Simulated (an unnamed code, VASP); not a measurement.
# NiO in VASP and in the unnamed code

```xyz
2
Lattice="0.0000 2.1840 2.1840 2.1840 0.0000 2.1840 2.1840 2.1840 0.0000" Properties=species:S:1:pos:R:3 pbc="T T T"
Ni    0.0000    0.0000    0.0000
O     1.0920    1.0920    1.0920
```

Alike in both runs: task single point; functional PBEsol; k mesh 12 × 12 × 12; occupations gaussian, width 0.05 eV; collinear spin.

|  | VASP | unnamed code |
| --- | --- | --- |
| version | VASP 6.6.1 | unnamed code |
| potentials or method | VASP PAW PBE potentials, release 64 (Ni, O) | scalar-relativistic, plane waves, PAW |
| plane-wave cutoff (eV) | 520 | 420 |
| valence electrons in the cell | 16 | 24 |

The unnamed code gave:

- gap on the k mesh at the Fermi level (eV): none
- pressure (GPa): 3.5
- net moment per atom (μB): 0.84
- size of the moment on the site where the two differ most (μB): 1.27

Problem. Estimate VASP's values.

Solution. gap on the k mesh at the Fermi level (eV): none; pressure (GPa): 3.7; net moment per atom (μB): 0.83; size of the moment on the site where the two differ most (μB): 1.30.

VASP's potentials were made for PBE, not for PBEsol. Site moments also hang on the region over which each program counts them. A gap of «none» marks a metal or a gap that the smearing closes. VASP's potentials hold 16 valence electrons a cell and the unnamed code's 24, so a difference there can come from the potentials and not from the codes.

Cost of the runs:

|  | VASP | unnamed code |
| --- | --- | --- |
| wall time | not given | 2.9 s |
| run on | 1 core | 4 threads |
| processor | Intel Xeon Platinum 8488C (Sapphire Rapids) | not recorded |
| launch command | `mpirun -np 1 vasp_std > vasp.out` | `dft run input.yaml --threads 4 --pin off --max-ram 4096MiB --backend cpu --events-out ev --progress --plain --runs-dir out` |

Each time is that of a single run on a shared host, so it is rough. A run may also have computed things that aren't shown. The unnamed code was a development build.
